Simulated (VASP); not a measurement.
Input of a VASP 6.6.1 run:

Contents of INCAR:

```
PREC     = Accurate       # precision mode
ENCUT    = 600            # plane-wave cutoff, eV
EDIFF    = 1E-6           # SCF threshold, eV
ISMEAR   = 0              # smearing method
SIGMA    = 0.15           # smearing width, eV
LREAL    = False          # projectors in reciprocal space
LASPH    = True           # aspherical terms in the spheres
NELM     = 120            # most SCF steps
ALGO     = Normal         # electronic algorithm
ISIF     = 2              # what is computed and relaxed
LWAVE    = False          # write WAVECAR
LCHARG   = True           # write CHGCAR
GGA      = PE             # functional
LELF     = True           # ELF
LVHAR    = True         
NBANDS   = 32             # bands
GGA_COMPAT= False
```

KPOINTS

```
Automatic mesh
0
Gamma
  3 3 1
```

The input POSCAR:

```
Mg3SnO4
1.0
    3.3895630670      0.0000000000      0.0000000000
    0.0000000000      3.3895630670      0.0000000000
    0.0000000000      0.0000000000      9.7291974046
Mg Sn O
3 1 4
Direct
    0.0000000000      0.0000000000      0.7217252056
    0.5000000000      0.5000000000      0.5000000000
    0.0000000000      0.0000000000      0.2782747944
    0.5000000000      0.5000000000      0.0000000000
    0.0000000000      0.5000000000      0.3893982378
    0.5000000000      0.0000000000      0.1660293785
    0.0000000000      0.5000000000      0.8339706215
    0.5000000000      0.0000000000      0.6106017622
```

Potentials or basis: VASP PAW PBE potentials, release 64 (Mg, Sn_d, O).

Launch:

```console
$ cat potpaw_PBE.64/Mg/POTCAR potpaw_PBE.64/Sn_d/POTCAR potpaw_PBE.64/O/POTCAR > POTCAR
$ mpirun -np 1 vasp_std > vasp.out
```

Problem. Estimate the largest force.

Solution. 0.046 eV/Å.

Problem. Estimate the band gap on the k mesh.

Solution. 1.47 eV (least direct gap 1.93 eV).

Problem. What does it give for the pressure?

Solution. -0.8 GPa.

Forces on the atoms (eV/Å):
```
Mg   0.000  0.000 -0.015
Mg   0.000  0.000  0.000
Mg   0.000  0.000  0.015
Sn   0.000  0.000  0.000
O    0.000  0.000 -0.046
O    0.000  0.000  0.030
O    0.000  0.000 -0.030
O    0.000  0.000  0.046
```

Caveat: the k points lie up to 0.65 Å⁻¹ apart; spin-orbit coupling is left out, which moves the levels of the heavy elements. A k mesh can miss the band edges.

Cost: the PBE single point behind this (8 atoms in its input) took 24 s on one MPI rank of Intel Xeon (Emerald Rapids). The host was shared with other jobs.
